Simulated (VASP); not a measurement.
The system is Ni.

```
CELL_PARAMETERS angstrom
0.00000 2.45346 2.45346
2.45346 0.00000 2.45346
2.45346 2.45346 0.00000
ATOMIC_POSITIONS crystal
Ni 0.12500 0.12500 0.12500
Ni 0.87500 0.87500 0.87500
```

- Program: VASP 6.6.1
- Task: relaxation of cell and atoms
- Functional: PBE
- Potentials or basis: VASP PAW PBE potentials, release 64 (Ni)
- Cutoff: 600 eV
- k mesh: 11 × 11 × 11
- Occupations: fermi-dirac, width 0.1 eV
- Spin: no spin polarisation

At the start: pressure 13.2 GPa; volume 14.77 Å³/atom.

Q: Where does the relaxation end?

A: Over 3 steps the energy falls by 65.9 meV/atom and the volume is 16.55 Å³/atom (+12.0 %); space group Fd-3m (No. 227, to 0.05 Å).

Step by step:
```csv
step,energy change (eV),largest force (eV/Å),pressure (GPa),volume (Å³)
1,0.0000,0.0000,13.19,29.54
2,-0.1035,0.0000,-4.41,35.05
3,-0.1317,0.0000,0.04,33.09
```

Final structure:
```
Ni
1.0
     0.00000    2.54818    2.54818
     2.54818    0.00000    2.54818
     2.54818    2.54818    0.00000
Ni
2
Direct
  0.12500 0.12500 0.12500
  0.87500 0.87500 0.87500
```

Caveat: the run has no spin polarisation.

Timing: the PBE cell relaxation behind this (2 atoms in its input) took 56 s (wall time) on one MPI rank of Intel Xeon Platinum 8259CL (Skylake/Cascade Lake). Command: `mpirun -np 1 vasp_std > vasp.out`. The host was shared with other jobs.
